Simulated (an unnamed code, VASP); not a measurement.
**Al3InAs4 in VASP and in the unnamed code**

```xyz
8
Lattice="0.0000 2.9231 -2.9231 -2.9148 -5.8416 -2.9185 -5.8361 2.9221 2.9221" Properties=species:S:1:pos:R:3 pbc="T T T"
In   -2.9081    0.0034   -2.9197
Al    0.0421    0.0034    0.0034
Al   -5.8374    0.0027    0.0027
Al   -2.9657    2.9152   -0.0080
As   -4.5310   -1.4642   -1.4642
As   -1.3696    1.5500   -1.3731
As   -7.2040    1.4008   -1.5224
As   -4.3987    1.4430    1.4430
```

Alike in both runs: functional PBE; k mesh 6 × 6 × 4; occupations gaussian, width 0.1 eV; no spin polarisation.

The unnamed code relaxed the structure, and its values are those at the end. VASP's run is a single point on that final structure, the one shown.

|  | VASP | unnamed code |
| --- | --- | --- |
| version | VASP 6.6.1 | unnamed code |
| potentials or method | VASP PAW PBE potentials, release 64 (In_d, Al, As) | scalar-relativistic, plane waves, PAW |
| plane-wave cutoff (eV) | 500 | 420 |
| valence electrons in the cell | 42 | 82 |

|  | VASP | unnamed code | unnamed code less VASP |
| --- | --- | --- | --- |
| gap on the k mesh at the Fermi level (eV) | 1.01 | 1.01 | -0.002 |
| least direct gap on the mesh (eV) | 1.01 | 1.01 | -0.002 |
| pressure (GPa) | 0.0 | -0.1 | -0.13 |
| rms of the force components (eV/Å) | 0.024 | 0.023 | -0.0018 |

VASP's potentials hold 42 valence electrons a cell and the unnamed code's 82, so a difference there can come from the potentials and not from the codes.

How long it took:

|  | VASP | unnamed code |
| --- | --- | --- |
| wall time | not given | 56 s |
| run on | 1 core | 4 threads |
| processor | virtual AMD Turin | AMD EPYC 7R43 (Zen 3) |
| launch command | `mpirun -np 1 vasp_std > vasp.out` | `dft run input.yaml --threads 4 --pin off --max-ram 12288MiB --backend cpu --events-out ev --progress --plain --runs-dir out` |

Each run was timed once on a host shared with other jobs, which can slow it. The unnamed code's time covers its whole relaxation, of 4 steps. The unnamed code was a development build. These times show the scale of the cost.
